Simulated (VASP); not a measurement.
A run of VASP 6.6.1 is set up as follows.

Contents of INCAR:

```
SYSTEM = Hg
PREC = Accurate
ENCUT = 520
EDIFF = 1E-8
ISMEAR = -1
SIGMA = 0.05
LREAL = .FALSE.
LASPH = .TRUE.
NELM = 80
ALGO = Normal
ISIF = 2
LWAVE = .FALSE.
LCHARG = .FALSE.
GGA = PS
LEFG = .TRUE.
NBANDS = 12
```

File KPOINTS:

```
regular mesh
0
G
  12 12 12
  0 0 0
```

POSCAR

```
Hg
1.0
    3.0936050160      0.0000000000      0.0000000000
    0.0000000000      3.0936050160      0.0000000000
    0.0000000000      0.0000000000      3.0936050160
Hg
1
Direct
    0.0000000000      0.0000000000      0.0000000000
```

Potentials or basis: VASP PAW PBE potentials, release 64 (Hg).

Command:

```console
$ cat potpaw_PBE.64/Hg/POTCAR > POTCAR
$ mpirun -np 1 vasp_std > vasp.out
```

Q: Estimate the pressure.

A: -3.2 GPa.

Q: What does it give for the band gap on the k mesh?

A: Zero (bands 6 and 7 overlap by 5.13 eV).

Caveat: the cell stands under tension; the PAW data sets were made with another functional, which shifts forces and pressure a little; spin-orbit coupling is left out, which moves the levels of the heavy elements.

Time and hardware: the VASP run behind this took 5.6 s of wall time on one MPI rank of Intel Xeon 6975P-C (Granite Rapids). The host was shared with other jobs, which can slow a run.
